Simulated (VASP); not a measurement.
Runs of VASP 6.6.1 on SiS2. The structure is that of space group R-3m (No. 166), or close to it. The cells are those of the table. 

```csv
cell,gap on the mesh (eV),pressure (GPa),largest force (eV/Å)
"a = 6.428 Å, angles 30.6°, 3 atoms",1.23,(c),0.89
"a = 6.012 Å, angles 30.6°, 3 atoms",(d),16.5,(b)
"a = 6.227 Å, angles 30.6°, 3 atoms",1.35,2.8,0.02
"a = 6.122 Å, angles 30.6°, 3 atoms",1.40,8.7,0.55
"a = 6.329 Å, angles 30.6°, 3 atoms",1.29,(a),0.50
```

Alike in all rows: task single point; level PBE; potentials or basis VASP PAW PBE potentials, release 64 (Si, S); no spin polarisation; k mesh 4 × 4 × 4; cutoff (eV) 500; smearing gaussian 0.01 eV.

Task: Estimate the missing entries.

Result: (a) -1.8; (b) 1.25; (c) -5.3; (d) 1.45.

Caveats: all runs use coarse meshes; forces of over 1 eV/Å act on the atoms, so gaps and moduli don't describe the material at rest (some runs).

A k mesh can miss the band edges.

Time and hardware: 5 timed runs behind this (PBE single point; inputs of 3 atoms) took 60 to 73 s of wall time each (median 64 s), on one MPI rank of Intel Xeon 8259CL. Launch command: `mpirun -np 1 vasp_std > vasp.out`. The hosts were shared with other jobs.
